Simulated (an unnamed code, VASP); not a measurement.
# Mg2Ge2N: VASP beside the unnamed code

The input INCAR:

```
  ALGO = Normal
  EDIFF = 1E-6
  EDIFFG = -0.04
  ENCUT = 600
  GGA = PE
  IBRION = 2
  ISIF = 3
  ISMEAR = 0
  LASPH = True
  LCHARG = False
  LREAL = False
  LWAVE = False
  NELM = 60
  NSW = 90
  PREC = Accurate
  SIGMA = 0.1
```

KPOINTS

```
k-points
0
Gamma
  6 6 4
```

File POSCAR:

```
Mg2Ge2N
1.0
    3.0015703400      0.0000000000      0.0000000000
   -1.5007851700      2.5994361700      0.0000000000
    0.0000000000      0.0000000000      7.0022811100
Mg Ge N
2 2 1
Direct
    0.3333333300      0.6666666700      0.0000000000
    0.6666666700      0.3333333300      0.0000000000
    0.3333333300      0.6666666700      0.5000000000
    0.6666666700      0.3333333300      0.5000000000
    0.0000000000      0.0000000000      0.0000000000
```

Input for the unnamed code:

```yaml
crystal:
  lattice:
    - [3.00157034, 0.0, 0.0]
    - [-1.50078517, 2.59943617, 0.0]
    - [0.0, 0.0, 7.00228111]
  atoms:
    - { symbol: Mg, position: [0.33333333, 0.66666667, 0.0] }
    - { symbol: Mg, position: [0.66666667, 0.33333333, 0.0] }
    - { symbol: Ge, position: [0.33333333, 0.66666667, 0.5] }
    - { symbol: Ge, position: [0.66666667, 0.33333333, 0.5] }
    - { symbol: "N", position: [0.0, 0.0, 0.0] }
basis:
  ecutwfc: 420
kpoints:
  mp_grid: { grid: [6, 6, 4] }
hamiltonian:
  xc: pbe
scf:
  occupations: { method: gaussian, width: 0.1 }
  lower_state_search: "off"
output:
  forces: true
  stress: true
  eigenvalues: true
relax:
  adjacent_minimum: "off"
  f_tol: 0.04
  max_steps: 70
  cell: { stress_tol: 0.4 }
```

Alike in both runs: task relaxation of cell and atoms; functional PBE; k mesh 6 × 6 × 4; occupations gaussian, width 0.1 eV; no spin polarisation.

```csv
,VASP,unnamed code
version,VASP 6.6.1,unnamed code
potentials or method,"VASP PAW PBE potentials, release 64 (Mg, Ge_d, N), cutoff 600 eV","scalar-relativistic, plane waves, PAW"
valence electrons in the cell,37,53
```

```csv
,VASP,unnamed code,unnamed code less VASP
"gap on the k mesh at the Fermi level, each at its own relaxed structure (eV)",none,none,-
relaxed volume (Å³/atom),17.73,18.09,+0.365
relaxed cell length with the largest relative difference (Å),4.138,4.188,+0.0504
```

A gap of «none» marks a metal or a gap that the smearing closes. VASP's potentials hold 37 valence electrons a cell and the unnamed code's 53, so a difference there can come from the potentials and not from the codes.

The k mesh is coarse, so the values compare programs but aren't converged. Noted on VASP's run: the volume moved by over 15 %.

How long it took:

|  | VASP | unnamed code |
| --- | --- | --- |
| wall time | not given | 61 s |
| run on | 1 core | 1 thread |
| processor | Intel Xeon Platinum 8259CL (Skylake/Cascade Lake) | Intel Xeon at 2.7 GHz |
| launch command | `mpirun -np 1 vasp_std > vasp.out` | `dft run input.yaml --threads 1 --pin off --max-ram 2560MiB --backend cpu --events-out ev --progress --plain --runs-dir out` |

Each run was timed once on a shared host, so it is rough. The unnamed code's time covers its whole relaxation, of 15 steps. The unnamed code was a development build. These times show the scale of the cost.
